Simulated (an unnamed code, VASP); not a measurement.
# Ni: VASP beside the unnamed code

```
CELL_PARAMETERS angstrom
0.00000 1.73194 1.73194
1.73194 0.00000 1.73194
1.73194 1.73194 0.00000
ATOMIC_POSITIONS crystal
Ni 0.00000 0.00000 0.00000
```

Alike in both runs: functional r2SCAN; dispersion rVV10; k mesh 15 × 15 × 15; occupations fermi-dirac, width 0.05 eV; collinear spin.

The unnamed code relaxed the structure, and its values are those at the end. VASP's run is a single point on that final structure, the one shown.

|  | VASP | unnamed code |
| --- | --- | --- |
| version | VASP 6.6.1 | unnamed code |
| potentials or method | VASP PAW PBE potentials, release 64 (Ni), cutoff 520 eV | plane waves, PAW |
| valence electrons in the cell | 10 | 18 |

|  | VASP | unnamed code | unnamed code less VASP |
| --- | --- | --- | --- |
| pressure (GPa) | 0.9 | 0.0 | -0.93 |
| net moment per atom (μB) | 0.69 | 0.71 | +0.015 |
| size of the moment on the site where the two differ most (μB) | 0.71 | 0.77 | +0.063 |

VASP's potentials were made for PBE, not for r2SCAN. Site moments also hang on the region over which each program counts them. VASP's potentials hold 10 valence electrons a cell and the unnamed code's 18, so a difference there can come from the potentials and not from the codes.
